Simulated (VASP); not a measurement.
# KCl (Fm-3m) in VASP: notebook, part 3 of 3

VASP 6.6.1. Earlier steps stand in the parts before.

**5. Elastic constants, PBE**

Contents of INCAR:

```
  PREC = Accurate
  ENCUT = 500
  EDIFF = 1E-8
  ISMEAR = 0
  SIGMA = 0.01
  LREAL = False
  LASPH = True
  NELM = 120
  ALGO = Normal
  ISIF = 3
  LWAVE = False
  LCHARG = False
  GGA = PE
  NBANDS = 15
  IBRION = 6
  NFREE = 2
  POTIM = 0.015
  NSW = 1
  GGA_COMPAT = False
```

Contents of KPOINTS:

```
Automatic mesh
0
Gamma
  5 5 5
```

Contents of POSCAR:

```
KCl
1.0
    0.0000000000      3.1464700000      3.1464700000
    3.1464700000      0.0000000000      3.1464700000
    3.1464700000      3.1464700000      0.0000000000
K Cl
1 1
Direct
    0.0000000000      0.0000000000      0.0000000000
    0.5000000000      0.5000000000      0.5000000000
```

Potentials or basis: VASP PAW PBE potentials, release 64 (K_sv, Cl).

Started as:

```bash
$ cat potpaw_PBE.64/K_sv/POTCAR potpaw_PBE.64/Cl/POTCAR > POTCAR
$ mpirun -np 1 vasp_std > vasp.out
```

Wall time 7.7 min (1 thread of AMD EPYC 7R43 (Zen 3), shared host); peak memory 0.17 GiB.

Results (log left out):

```yaml
Elastic_constants_C11_C12_C44: 46, 7, 6 GPa
Voigt_bulk_modulus: 20 GPa
Highest_phonon_frequency_at_Γ_LO-TO_splitting_left_out: 140 cm⁻¹
```

Phonon frequencies in cm⁻¹ (negative: imaginary):
| q point | frequencies |
| --- | --- |
| (0.000, 0.000, 0.000) | 0 0 0 140 140 140 |

Elastic tensor in Voigt notation (GPa, in the Cartesian axes of the cell as first typed):
```
46  7  7  0  0  0
 7 46  7  0  0  0
 7  7 46  0  0  0
 0  0  0  6  0  0
 0  0  0  0  6  0
 0  0  0  0  0  6
```

Clamped-ion elastic tensor (GPa):
```
46  7  7  0  0  0
 7 46  7  0  0  0
 7  7 46  0  0  0
 0  0  0  6  0  0
 0  0  0  0  6  0
 0  0  0  0  0  6
```

Pressure term: the cell is under a pressure of 0.77 GPa, the mean of the first three numbers on OUTCAR's first "in kB" line. That line isn't among those quoted here. By the convention of its IBRION = 6 tables, VASP leaves the pressure out of the nine constants of the upper-left block (C11, C12, …, C33). The slopes of stress against strain, which give the moduli and decide stability, include it. So 0.77 GPa was added to those nine, and the others, such as C44, are unchanged. That makes C11 46 GPa in place of 45, and the Voigt bulk modulus 20 GPa in place of 19.

**6. Electric field gradients, PBE exchange alone (38.94 Å³/atom)**

This run uses another cell than the first one, of 38.94 Å³/atom.

Contents of INCAR:

```
PREC = Accurate
ENCUT = 400
EDIFF = 1E-8
ISMEAR = -1
SIGMA = 0.025
LREAL = False
LASPH = True
NELM = 120
ALGO = Normal
ISIF = 2
LWAVE = False
LCHARG = False
GGA = PE
ALDAC = 0.0
AGGAC = 0.0
LEFG = True
NBANDS = 15
GGA_COMPAT = False
```

Contents of KPOINTS:

```
regular mesh
0
Gamma
  7 7 7
```

Contents of POSCAR:

```
KCl
1.0
    0.0000000000      3.3894320600      3.3894320600
    3.3894320600      0.0000000000      3.3894320600
    3.3894320600      3.3894320600      0.0000000000
K Cl
1 1
Direct
    0.0000000000      0.0000000000      0.0000000000
    0.5000000000      0.5000000000      0.5000000000
```

Potentials or basis: VASP PAW PBE potentials, release 64 (K_sv, Cl).

Started as:

```bash
$ cat potpaw_PBE.64/K_sv/POTCAR potpaw_PBE.64/Cl/POTCAR > POTCAR
$ mpirun -np 1 vasp_std > vasp.out
```

OUTCAR:

```text
PREC = Accurate
   ENCUT = 400
   EDIFF = 1E-8
   ISMEAR = -1
   LREAL = False
   LASPH = True
   NELM = 120
   ISIF = 2
   GGA = PE

 ion  position               nearest neighbor table
   1  0.000  0.000  0.000-
   2  0.500  0.500  0.500-

  LATTYP: Found a face centered cubic cell.
 ALAT       =     6.7788641200

  Lattice vectors:

 A1 = (   0.0000000000,   3.3894320600,   3.3894320600)
 A2 = (   3.3894320600,   0.0000000000,   3.3894320600)
 A3 = (   3.3894320600,   3.3894320600,   0.0000000000)

Analysis of symmetry for initial positions (statically):
=====================================================================
 Subroutine PRICEL returns:
 Original cell was already a primitive cell.

 Routine SETGRP: Setting up the symmetry group for a
 face centered cubic supercell.

 Subroutine GETGRP returns: Found 48 space group operations
 (whereof 48 operations were pure point group operations)
 out of a pool of 48 trial point group operations.

The static configuration has the point symmetry O_h .

Analysis of symmetry for dynamics (positions and initial velocities):
=====================================================================
 Subroutine PRICEL returns:
 Original cell was already a primitive cell.

 Routine SETGRP: Setting up the symmetry group for a
 face centered cubic supercell.

 Subroutine GETGRP returns: Found 48 space group operations
 (whereof 48 operations were pure point group operations)
 out of a pool of 48 trial point group operations.

The dynamic configuration has the point symmetry O_h .

 Subroutine INISYM returns: Found 48 space group operations
 (whereof 48 operations are pure point group operations),
 and found     1 'primitive' translations

----------------------------------------------------------------------------------------

                                     Primitive cell

  volume of cell :      77.8773

  direct lattice vectors                    reciprocal lattice vectors
     0.000000000  3.389432060  3.389432060    -0.147517340  0.147517340  0.147517340
     3.389432060  0.000000000  3.389432060     0.147517340 -0.147517340  0.147517340
     3.389432060  3.389432060  0.000000000     0.147517340  0.147517340 -0.147517340

  length of vectors
     4.793380788  4.793380788  4.793380788     0.255507527  0.255507527  0.255507527

  position of ions in fractional coordinates (direct lattice)
     0.000000000  0.000000000  0.000000000
     0.500000000  0.500000000  0.500000000

  ion indices of the primitive-cell ions
   primitive index   ion index
                 1           1
                 2           2

----------------------------------------------------------------------------------------

 KPOINTS: regular mesh

Automatic generation of k-mesh.
 Grid dimensions read from file:
 generate k-points for:    7    7    7

 Generating k-lattice:

[... 72 lines left out ...]
   EFERMI_NEDOS =   21; number of points for ismear=-14 and -15
   IALGO  =     38    algorithm
   IMIX   =      4    mixing-type and parameters
     AMIX     =   0.40;   BMIX     =  1.00
     AMIX_MAG =   1.60;   BMIX_MAG =  1.00
  volume/ion in A,a.u.               =      38.94       262.77
  Fermi-wavevector in a.u.,A,eV,Ry     =   0.966002  1.825479 12.696403  0.933159
  Thomas-Fermi vector in A             =   2.095766
   LORBIT       =      0    0 simple, 1 ext, 2 COOP (PROOUT), +10 PAW based schemes
   GGA     = PE    functional components
   LHFCALC =     F    Hartree Fock is set to
   AEXX    =    0.0000 exact exchange contribution
   IVDW    =     0    specifies the selected vdW correction
   LEPSILON=     F    determine dielectric tensor
   LRPA    =     F    only Hartree local field effects (RPA)
 non-spin polarized calculation
  energy-cutoff  :      400.00
  volume of cell :       77.88
 maximum number of plane-waves:      1427
   NGX = 15   NGY = 15   NGZ = 15

 number of electron      15.9999999 magnetization

 Free energy of the ion-electron system (eV)
  ---------------------------------------------------
  ext. energy  EPLUGINS =         0.00000000
  ---------------------------------------------------
  free energy    TOTEN  =        -5.85534519 eV

  energy without entropy =       -5.85534519  energy(sigma->0) =       -5.85534519

 E-fermi :  -0.8343     XC(G=0):  -5.6675

 val. band max:       -1.4278248694   @ k =   0.0000   0.0000   0.0000
 cond. band min:       2.8951400700   @ k =   0.0000   0.0000   0.0000
 fundamental gap:      4.3229649395
 Fermi energy:        -0.8343282330

 k-point     1 :       0.0000    0.0000    0.0000
  band No.  band energies     occupation
      1     -29.0621      2.00000
      2     -13.3260      2.00000
      3     -12.5676      2.00000
      4     -12.5676      2.00000
      5     -12.5676      2.00000
      6      -1.4278      2.00000
      7      -1.4278      2.00000
      8      -1.4278      2.00000
      9       2.8951      0.00000
     10       6.5749      0.00000
     11       6.5749      0.00000
     12       6.5749      0.00000
     13       7.4258      0.00000
     14       7.4258      0.00000
[... 329 lines left out ...]
      2     -13.3457      2.00000
      3     -12.6124      2.00000
      4     -12.5970      2.00000
      5     -12.5047      2.00000
      6      -1.8473      2.00000
      7      -1.8194      2.00000
      8      -1.6824      2.00000
      9       5.8033      0.00000
     10       6.3297      0.00000
     11       6.7995      0.00000
     12       7.4115      0.00000
     13       8.9670      0.00000
     14       9.0297      0.00000
     15       9.5629      0.00000

------------------------ aborting loop because EDIFF is reached ----------------------------------------

  FORCE on cell =-STRESS in cart. coord.  units (eV):
  Direction    XX          YY          ZZ          XY          YZ          ZX
  --------------------------------------------------------------------------------------
  -------------------------------------------------------------------------------------
  Total       -0.1070774     -0.1070774     -0.1070774      0.0000000     -0.0000000      0.0000000
  in kB       -2.2029137     -2.2029137     -2.2029137      0.0000000     -0.0000000      0.0000000
  external PRESSURE =      -2.2029137 kB  Pullay stress =       0.0000000 kB

 VOLUME and BASIS-vectors are now :
 -----------------------------------------------------------------------------
  energy-cutoff  :      400.00
  volume of cell :       77.88
      direct lattice vectors                 reciprocal lattice vectors
     0.000000000  3.389432060  3.389432060    -0.147517340  0.147517340  0.147517340
     3.389432060  0.000000000  3.389432060     0.147517340 -0.147517340  0.147517340
     3.389432060  3.389432060  0.000000000     0.147517340  0.147517340 -0.147517340

 POSITION                                       TOTAL-FORCE (eV/Angst)
 -----------------------------------------------------------------------------------
      0.00000      0.00000      0.00000         0.000000      0.000000      0.000000
      3.38943      3.38943      3.38943         0.000000      0.000000     -0.000000
 -----------------------------------------------------------------------------------
    total drift:                                0.000000     -0.000000     -0.000000

  FREE ENERGIE OF THE ION-ELECTRON SYSTEM (eV)
  ---------------------------------------------------
  free  energy   TOTEN  =        -5.8553451850 eV

  energy  without entropy=       -5.8553451850  energy(sigma->0) =       -5.85534519

 Electric field gradients (V/A^2)
---------------------------------------------------------------------
 ion       V_xx      V_yy      V_zz      V_xy      V_xz      V_yz
---------------------------------------------------------------------
   1       0.000     0.000    -0.000     0.001     0.001     0.001
   2      -0.000     0.000    -0.000    -0.001    -0.001    -0.001
---------------------------------------------------------------------

 Electric field gradients after diagonalization (V/A^2)
 (convention: |V_zz| > |V_xx| > |V_yy|)
----------------------------------------------------------------------
 ion       V_xx      V_yy      V_zz     asymmetry (V_yy - V_xx)/ V_zz
----------------------------------------------------------------------
   1      -0.001    -0.001     0.001       0.000
   2       0.001     0.001    -0.002       0.000
----------------------------------------------------------------------

           NMR quadrupolar parameters

 Cq : quadrupolar parameter    Cq=e*Q*V_zz/h
 eta: asymmetry parameters     (V_yy - V_xx)/ V_zz
 Q  : nuclear electric quadrupole moment in mb (millibarn)
----------------------------------------------------------------------
 ion       Cq(MHz)       eta       Q (mb)
----------------------------------------------------------------------
   1       0.000       0.000       1.000
   2      -0.000       0.000       1.000
----------------------------------------------------------------------
```

OSZICAR:

```text
N       E                     dE             d eps       ncg     rms          rms(c)
DAV:   1     0.873587908967E+02    0.87359E+02   -0.57967E+03   600   0.746E+02
DAV:   2    -0.316431237780E+00   -0.87675E+02   -0.81149E+02   821   0.205E+02
DAV:   3    -0.603345913256E+01   -0.57170E+01   -0.56886E+01   845   0.464E+01
DAV:   4    -0.624273275338E+01   -0.20927E+00   -0.20924E+00   974   0.813E+00
DAV:   5    -0.624433588252E+01   -0.16031E-02   -0.16031E-02   845   0.781E-01    0.271E+00
DAV:   6    -0.589440121642E+01    0.34993E+00   -0.49125E-01   789   0.336E+00    0.213E+00
DAV:   7    -0.585775344801E+01    0.36648E-01   -0.97391E-02   831   0.177E+00    0.140E+00
DAV:   8    -0.585527092458E+01    0.24825E-02   -0.22269E-02   664   0.111E+00    0.275E-01
DAV:   9    -0.585529110079E+01   -0.20176E-04   -0.15917E-03   940   0.244E-01    0.117E-01
DAV:  10    -0.585535300104E+01   -0.61900E-04   -0.29211E-04   672   0.157E-01    0.217E-02
DAV:  11    -0.585534545458E+01    0.75465E-05   -0.13445E-05   921   0.314E-02    0.142E-02
DAV:  12    -0.585534553635E+01   -0.81770E-07   -0.32679E-06   756   0.132E-02    0.202E-03
DAV:  13    -0.585534528050E+01    0.25585E-06   -0.18334E-07   819   0.312E-03    0.822E-04
DAV:  14    -0.585534518874E+01    0.91757E-07   -0.24030E-08   739   0.129E-03    0.280E-04
DAV:  15    -0.585534517528E+01    0.13465E-07   -0.24309E-09   636   0.422E-04    0.745E-05
DAV:  16    -0.585534518501E+01   -0.97311E-08   -0.33396E-10   426   0.158E-04
   1 F= -.58553452E+01 E0= -.58553452E+01  d E =-.201742E-11
```

Run time: 18 s. Hardware: 1 thread of AMD EPYC 7R13 (Zen 3), shared host; peak memory 0.14 GiB.

Results:

```yaml
Free_energy: -5.8553 eV
Pressure: -0.2 GPa
Band_gap_on_the_k_mesh: 4.32 eV
Largest_electric_field_gradient_by_atom: zero within the noise of the run
```

Caveat: an odd mesh through Γ misses points on the zone boundary, where band edges can lie.

**7. The runs side by side**

```csv
task,level,potentials or basis,cell,k mesh,cutoff (eV),smearing,ions in elastic constants,gap on the mesh (eV)
dielectric tensor,LDA,"VASP PAW LDA potentials, release 64 (K_sv, Cl)","a = 4.450 Å, angles 60.0°, 2 atoms",7 × 7 × 7,400,gaussian 0.01 eV,-,4.75
elastic constants,PBE,"VASP PAW PBE potentials, release 64 (K_sv, Cl)","a = 4.450 Å, angles 60.0°, 2 atoms",5 × 5 × 5,500,gaussian 0.01 eV,relaxed,-
electric field gradients,PBE exchange alone,"VASP PAW PBE potentials, release 64 (K_sv, Cl)","a = 4.793 Å, angles 60.0°, 2 atoms",7 × 7 × 7,400,fermi-dirac 0.025 eV,-,4.32
```

Alike in all rows: no spin polarisation.

Caveats: an odd mesh through Γ misses points on the zone boundary, where band edges can lie (at least some runs).

Absolute energies hang on the potentials; compare differences alone.
